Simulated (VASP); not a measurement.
A run of VASP 6.6.1:

INCAR

```
SYSTEM = Sn
PREC     = Accurate       ! precision mode
ENCUT    = 500            ! plane-wave cutoff, eV
EDIFF    = 1E-6           ! SCF threshold, eV
ISMEAR   = -1             ! smearing method
SIGMA    = 0.05           ! smearing width, eV
LREAL    = .False.        ! projectors in reciprocal space
LASPH    = .True.         ! aspherical terms in the spheres
NELM     = 120            ! most SCF steps
ALGO     = Normal         ! electronic algorithm
ISIF     = 2              ! what is computed and relaxed
LWAVE    = .False.        ! write WAVECAR
LCHARG   = .False.        ! write CHGCAR
GGA      = PS             ! functional
NBANDS   = 21             ! bands
GGA_COMPAT= .False.
```

Contents of KPOINTS:

```
Automatic mesh
0
Gamma
  6 6 6
  0 0 0
```

POSCAR

```
Sn
1.0
    0.0000000000      3.2714400788      3.2714400788
    3.2714400788      0.0000000000      3.2714400788
    3.2714400788      3.2714400788      0.0000000000
Sn
2
Direct
    0.0000000000      0.0000000000      0.0000000000
    0.2500000000      0.2500000000      0.2500000000
```

Potentials or basis: VASP PAW PBE potentials, release 64 (Sn_d).

The run is started by

```console
$ cat potpaw_PBE.64/Sn_d/POTCAR > POTCAR
$ mpirun -np 1 vasp_std > vasp.out
```

Hardware: 1 thread of Intel Xeon 8481C, on a shared host.

Estimate the wall time of this run.

Run time: 16 s on 1 thread of Intel Xeon 8481C, on a shared host, peak memory 0.2 GiB. Counts: scf iterations 12, k points 16.
